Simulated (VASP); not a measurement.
# Pb (Fm-3m) in VASP: single point with r2SCAN

Aim: the single point of Pb with r2SCAN.

Everything below comes from runs of VASP 6.6.1. Logs are shortened: lines on timing, memory, paths and dates and some standing lists are left out, and cuts for length are marked.

## 1. The cell of the first run

It takes space group Fm-3m (No. 225, cubic). Conventional cell: a = 4.935 Å, b = 4.935 Å, c = 4.935 Å, α = 90.00°, β = 90.00°, γ = 90.00°. Within 4.6 Å of Pb (site symmetry m-3m) lie 12 Pb at 3.49 Å.

## 2. Single point, r2SCAN

POSCAR reads:

```
Pb
1.0
    0.0000000000      2.4674042416      2.4674042416
    2.4674042416      0.0000000000      2.4674042416
    2.4674042416      2.4674042416      0.0000000000
Pb
1
Direct
    0.0000000000      0.0000000000      0.0000000000
```

INCAR.step1 reads:

```
ALGO = Normal
EDIFF = 1E-5
ENCUT = 550
GGA = PE
GGA_COMPAT = F
ISMEAR = 0
LASPH = T
LCHARG = F
LREAL = F
LWAVE = T
NBANDS = 13
NELM = 120
PREC = Accurate
SIGMA = 0.1
```

INCAR.step2 reads:

```
ALGO = Normal
EDIFF = 1E-6
ENCUT = 550
GGA_COMPAT = F
ISIF = 2
ISMEAR = 0
ISTART = 1
LASPH = T
LCHARG = T
LELF = T
LMIXTAU = T
LREAL = F
LVHAR = T
LWAVE = F
METAGGA = R2SCAN
NBANDS = 13
NELM = 120
PREC = Accurate
SIGMA = 0.1
```

KPOINTS reads:

```
k-points
0
Gamma
  14 14 14
```

Potentials or basis: VASP PAW PBE potentials, release 64 (Pb_d).

The run is started by

```sh
$ cat potpaw_PBE.64/Pb_d/POTCAR > POTCAR
$ cp INCAR.step1 INCAR
$ mpirun -np 1 vasp_std > vasp.out
$ cp INCAR.step2 INCAR
$ mpirun -np 1 vasp_std > vasp.out
```

OUTCAR:

```text
EDIFF = 1E-6
   ENCUT = 550
   ISIF = 2
   ISMEAR = 0
   ISTART = 1
   LASPH = T
   LREAL = F
   METAGGA = R2SCAN
   NELM = 120
   PREC = Accurate

 ion  position               nearest neighbor table
   1  0.000  0.000  0.000-

  LATTYP: Found a face centered cubic cell.
 ALAT       =     4.9348084832

  Lattice vectors:

 A1 = (   0.0000000000,   2.4674042416,   2.4674042416)
 A2 = (   2.4674042416,   0.0000000000,   2.4674042416)
 A3 = (   2.4674042416,   2.4674042416,   0.0000000000)

Analysis of symmetry for initial positions (statically):
=====================================================================
 Subroutine PRICEL returns:
 Original cell was already a primitive cell.

 Routine SETGRP: Setting up the symmetry group for a
 face centered cubic supercell.

 Subroutine GETGRP returns: Found 48 space group operations
 (whereof 48 operations were pure point group operations)
 out of a pool of 48 trial point group operations.

The static configuration has the point symmetry O_h .

Analysis of symmetry for dynamics (positions and initial velocities):
=====================================================================
 Subroutine PRICEL returns:
 Original cell was already a primitive cell.

 Routine SETGRP: Setting up the symmetry group for a
 face centered cubic supercell.

 Subroutine GETGRP returns: Found 48 space group operations
 (whereof 48 operations were pure point group operations)
 out of a pool of 48 trial point group operations.

The dynamic configuration has the point symmetry O_h .

 Subroutine INISYM returns: Found 48 space group operations
 (whereof 48 operations are pure point group operations),
 and found     1 'primitive' translations

----------------------------------------------------------------------------------------

                                     Primitive cell

  volume of cell :      30.0435

  direct lattice vectors                    reciprocal lattice vectors
     0.000000000  2.467404242  2.467404242    -0.202642109  0.202642109  0.202642109
     2.467404242  0.000000000  2.467404242     0.202642109 -0.202642109  0.202642109
     2.467404242  2.467404242  0.000000000     0.202642109  0.202642109 -0.202642109

  length of vectors
     3.489436542  3.489436542  3.489436542     0.350986429  0.350986429  0.350986429

  position of ions in fractional coordinates (direct lattice)
     0.000000000  0.000000000  0.000000000

  ion indices of the primitive-cell ions
   primitive index   ion index
                 1           1

----------------------------------------------------------------------------------------

 KPOINTS: k-points

Automatic generation of k-mesh.
 Grid dimensions read from file:
 generate k-points for:   14   14   14

 Generating k-lattice:

  Cartesian coordinates                     Fractional coordinates (reciprocal lattice)
    -0.014474436  0.014474436  0.014474436     0.071428571  0.000000000  0.000000000
     0.014474436 -0.014474436  0.014474436     0.000000000  0.071428571  0.000000000
     0.014474436  0.014474436 -0.014474436     0.000000000  0.000000000  0.071428571

  Length of vectors
     0.025070459  0.025070459  0.025070459

  Shift w.r.t. Gamma in fractional coordinates (k-lattice)
     0.000000000  0.000000000  0.000000000

 Subroutine IBZKPT returns following result:
 ===========================================

 Found    104 irreducible k-points:

 Following reciprocal coordinates:
            Coordinates               Weight
  0.000000  0.000000  0.000000      1.000000
  0.071429  0.000000  0.000000      8.000000
  0.142857  0.000000  0.000000      8.000000
  0.214286  0.000000  0.000000      8.000000
  0.285714  0.000000  0.000000      8.000000
  0.357143  0.000000  0.000000      8.000000
[... 16 lines left out ...]
  0.214286  0.142857  0.000000     24.000000
  0.285714  0.142857  0.000000     24.000000
 [... further k-points ...]
   k-points           NKPTS =    104   k-points in BZ     NKDIM =    104   number of bands    NBANDS=     13
   number of dos      NEDOS =    301   number of ions     NIONS =      1
   total plane-waves  NPLWV =  21952
   dimension x,y,z NGX =    28 NGY =   28 NGZ =   28
   dimension x,y,z NGXF=    56 NGYF=   56 NGZF=   56
   ions per type =               1
   NGX,Y,Z   is equivalent  to a cutoff of  13.34, 13.34, 13.34 a.u.
   NGXF,Y,Z  is equivalent  to a cutoff of  26.68, 26.68, 26.68 a.u.
 SYSTEM =  unknown system
   PREC   = accura    normal or accurate (medium, high low for compatibility)
   ISTART =      1    job   : 0-new  1-cont  2-samecut
   ICHARG =      0    charge: 1-file 2-atom 10-const
   ISPIN  =      1    spin polarized calculation?
   LNONCOLLINEAR =      F non collinear calculations
   LSORBIT =      F    spin-orbit coupling
   LASPH  =      T    aspherical Exc in radial PAW
   ENCUT  =  550.0 eV  40.42 Ry    6.36 a.u.   6.67  6.67  6.67*2*pi/ulx,y,z
   NELM   =    120;   NELMIN=  2; NELMDL=  0     # of ELM steps
   EDIFF  = 0.1E-05   stopping-criterion for ELM
   LREAL  =      F    real-space projection
[... 7 lines left out ...]
   TEBEG  =    0.0;   TEEND  =   0.0 temperature during run
   PSTRESS=    0.0 pullay stress
   NELECT =      14.0000    total number of electrons
   NUPDOWN=      -1.0000    fix difference up-down
   EMIN   =  10.00;   EMAX   =-10.00  energy-range for DOS
   EFERMI =   0.00;   METHOD = LEGACY
   ISMEAR =     0;   SIGMA  =   0.10  broadening in eV -4-tet -1-fermi 0-gaus
   EFERMI_NEDOS =   21; number of points for ismear=-14 and -15
   IALGO  =     38    algorithm
   IMIX   =      4    mixing-type and parameters
     AMIX     =   0.40;   BMIX     =  1.00
     AMIX_MAG =   1.60;   BMIX_MAG =  1.00
  volume/ion in A,a.u.               =      30.04       202.74
  Fermi-wavevector in a.u.,A,eV,Ry     =   1.269211  2.398461 21.917583  1.610897
  Thomas-Fermi vector in A             =   2.402265
   LORBIT       =      0    0 simple, 1 ext, 2 COOP (PROOUT), +10 PAW based schemes
   METAGGA = R2SCAN    functional components
   LHFCALC =     F    Hartree Fock is set to
   AEXX    =    0.0000 exact exchange contribution
   IVDW    =     0    specifies the selected vdW correction
   LEPSILON=     F    determine dielectric tensor
   LRPA    =     F    only Hartree local field effects (RPA)
 non-spin polarized calculation
 Gauss-broadening in eV      SIGMA  =   0.10
  energy-cutoff  :      550.00
  volume of cell :       30.04
 maximum number of plane-waves:       903
   NGX = 13   NGY = 13   NGZ = 13

 number of electron      13.9999999 magnetization

 Free energy of the ion-electron system (eV)
  ---------------------------------------------------
  ext. energy  EPLUGINS =         0.00000000
  ---------------------------------------------------
  free energy    TOTEN  =       -56.27761137 eV

  energy without entropy =      -56.27544608  energy(sigma->0) =      -56.27652873

 E-fermi :   7.3829     XC(G=0): -10.9753

 val. band max:        7.3631196081   @ k =  -0.2857   0.2857   0.0714
 cond. band min:       7.4231053395   @ k =   0.3571   0.2143   0.0000
 fundamental gap:      0.0599857314
 Fermi energy:         7.3829279210

 k-point     1 :       0.0000    0.0000    0.0000
  band No.  band energies     occupation
      1     -10.4030      2.00000
      2     -10.4030      2.00000
      3     -10.4030      2.00000
      4     -10.2507      2.00000
      5     -10.2507      2.00000
      6      -5.0348      2.00000
      7      15.1414      0.00000
      8      15.1414      0.00000
      9      15.1414      0.00000
     10      17.7524      0.00000
     11      19.7536      0.00000
     12      20.5050      0.00000
     13      20.5050      0.00000

 k-point     2 :       0.0714    0.0000    0.0000
  band No.  band energies     occupation
      1     -10.4033      2.00000
      2     -10.3949      2.00000
      3     -10.3949      2.00000
      4     -10.2512      2.00000
      5     -10.2512      2.00000
      6      -4.9306      2.00000
      7      13.9240      0.00000
      8      15.0091      0.00000
      9      15.0091      0.00000
     10      17.5017      0.00000
     11      20.2229      0.00000
     12      20.7387      0.00000
     13      20.7387      0.00000

 k-point     3 :       0.1429    0.0000    0.0000
  band No.  band energies     occupation
      1     -10.4050      2.00000
      2     -10.3764      2.00000
      3     -10.3764      2.00000
      4     -10.2483      2.00000
      5     -10.2483      2.00000
      6      -4.6174      2.00000
      7      11.6563      0.00000
      8      14.6735      0.00000
      9      14.6735      0.00000
     10      17.2195      0.00000
     11      20.9835      0.00000
     12      21.2779      0.00000
     13      21.2795      0.00000

 k-point     4 :       0.2143    0.0000    0.0000
  band No.  band energies     occupation
      1     -10.4099      2.00000
      2     -10.3643      2.00000
      3     -10.3643      2.00000
      4     -10.2291      2.00000
      5     -10.2291      2.00000
      6      -4.0964      2.00000
      7       9.3050      0.00000
      8      14.2499      0.00000
      9      14.2499      0.00000
     10      17.0205      0.00000
     11      20.1445      0.00000
     12      20.7723      0.00000
     13      20.7723      0.00000

 k-point     5 :       0.2857    0.0000    0.0000
  band No.  band energies     occupation
      1     -10.4182      2.00000
      2     -10.3677      2.00000
      3     -10.3677      2.00000
      4     -10.1901      2.00000
      5     -10.1901      2.00000
      6      -3.3790      2.00000
      7       7.0948      1.99995
      8      13.8331      0.00000
      9      13.8331      0.00000
     10      16.9267      0.00000
     11      19.1977      0.00000
     12      20.0913      0.00000
     13      20.0913      0.00000

 k-point     6 :       0.3571    0.0000    0.0000
  band No.  band energies     occupation
      1     -10.4280      2.00000
      2     -10.3785      2.00000
      3     -10.3785      2.00000
      4     -10.1466      2.00000
      5     -10.1466      2.00000
      6      -2.5062      2.00000
      7       5.1314      2.00000
      8      13.4891      0.00000
      9      13.4891      0.00000
     10      16.9484      0.00000
     11      18.4237      0.00000
     12      19.5898      0.00000
     13      19.5898      0.00000

 k-point     7 :       0.4286    0.0000    0.0000
  band No.  band energies     occupation
      1     -10.4359      2.00000
      2     -10.3880      2.00000
      3     -10.3880      2.00000
      4     -10.1141      2.00000
      5     -10.1141      2.00000
      6      -1.6165      2.00000
      7       3.5799      2.00000
      8      13.2636      0.00000
      9      13.2636      0.00000
     10      17.0911      0.00000
     11      17.8294      0.00000
     12      19.2885      0.00000
     13      19.2885      0.00000
[... 193 lines left out ...]
 k-point    20 :      -0.1429    0.0714    0.0000
  band No.  band energies     occupation
      1     -10.4089      2.00000
      2     -10.3642      2.00000
      3     -10.3620      2.00000
      4     -10.2640      2.00000
      5     -10.2264      2.00000
      6      -4.3741      2.00000
      7      10.8477      0.00000
      8      13.0626      0.00000
      9      15.1097      0.00000
     10      17.6334      0.00000
     11      20.0076      0.00000
     12      20.6449      0.00000
     13      20.8043      0.00000

 k-point    21 :      -0.0714    0.0714    0.0000
  band No.  band energies     occupation
      1     -10.4069      2.00000
      2     -10.3850      2.00000
      3     -10.3775      2.00000
      4     -10.2602      2.00000
      5     -10.2425      2.00000
      6      -4.7567      2.00000
      7      12.9045      0.00000
      8      13.8536      0.00000
      9      15.2370      0.00000
     10      17.5326      0.00000
     11      20.2460      0.00000
     12      20.6261      0.00000
     13      21.2354      0.00000

 k-point    22 :       0.1429    0.1429    0.0000
  band No.  band energies     occupation
      1     -10.4374      2.00000
      2     -10.3426      2.00000
      3     -10.3426      2.00000
      4     -10.2875      2.00000
      5     -10.2254      2.00000
      6      -4.4788      2.00000
      7      12.6901      0.00000
      8      13.3293      0.00000
      9      13.3293      0.00000
     10      16.4505      0.00000
     11      18.5828      0.00000
     12      22.7727      0.00000
     13      22.9515      0.00000

 k-point    23 :       0.2143    0.1429    0.0000
  band No.  band energies     occupation
      1     -10.4480      2.00000
      2     -10.3257      2.00000
      3     -10.3174      2.00000
      4     -10.2926      2.00000
      5     -10.2079      2.00000
      6      -4.0969      2.00000
      7      10.8528      0.00000
      8      12.7406      0.00000
      9      13.0986      0.00000
     10      16.4911      0.00000
     11      17.6577      0.00000
     12      22.3890      0.00000
     13      23.3479      0.00000

 k-point    24 :       0.2857    0.1429    0.0000
  band No.  band energies     occupation
      1     -10.4489      2.00000
      2     -10.3403      2.00000
      3     -10.3090      2.00000
      4     -10.2635      2.00000
      5     -10.1743      2.00000
      6      -3.5123      2.00000
      7       8.6971      0.00000
      8      12.2985      0.00000
      9      12.5882      0.00000
     10      16.3603      0.00000
     11      18.0211      0.00000
     12      21.9509      0.00000
     13      22.6433      0.00000

 [... further k-points ...]

------------------------ aborting loop because EDIFF is reached ----------------------------------------

  FORCE on cell =-STRESS in cart. coord.  units (eV):
  Direction    XX          YY          ZZ          XY          YZ          ZX
  --------------------------------------------------------------------------------------
  -------------------------------------------------------------------------------------
  Total        0.3327137      0.3327137      0.3327137      0.0000000      0.0000000     -0.0000000
  in kB       17.7431341     17.7431341     17.7431341      0.0000000      0.0000000     -0.0000000
  external PRESSURE =      17.7431341 kB  Pullay stress =       0.0000000 kB

 VOLUME and BASIS-vectors are now :
 -----------------------------------------------------------------------------
  energy-cutoff  :      550.00
  volume of cell :       30.04
      direct lattice vectors                 reciprocal lattice vectors
     0.000000000  2.467404242  2.467404242    -0.202642109  0.202642109  0.202642109
     2.467404242  0.000000000  2.467404242     0.202642109 -0.202642109  0.202642109
     2.467404242  2.467404242  0.000000000     0.202642109  0.202642109 -0.202642109

 POSITION                                       TOTAL-FORCE (eV/Angst)
 -----------------------------------------------------------------------------------
      0.00000      0.00000      0.00000         0.000000      0.000000      0.000000
 -----------------------------------------------------------------------------------
    total drift:                               -0.000000     -0.000000     -0.000000

  FREE ENERGIE OF THE ION-ELECTRON SYSTEM (eV)
  ---------------------------------------------------
  free  energy   TOTEN  =       -56.2776113714 eV

  energy  without entropy=      -56.2754460829  energy(sigma->0) =      -56.27652873
```

It took 2.3 min on 1 thread of Intel Xeon 8481C, shared host; peak memory 0.19 GiB.

What came out:

```
Free energy            : -56.2776 eV
Pressure               : 1.8 GPa
Band gap on the k mesh : zero (bands 7 and 8 overlap by 9.42 eV)
```

Caveat: the PAW data sets were made with another functional, which shifts forces and pressure a little; spin-orbit coupling is left out, which moves the levels of the heavy elements.

The gap in the log of VASP goes by the Fermi energy; the results here count the filled bands.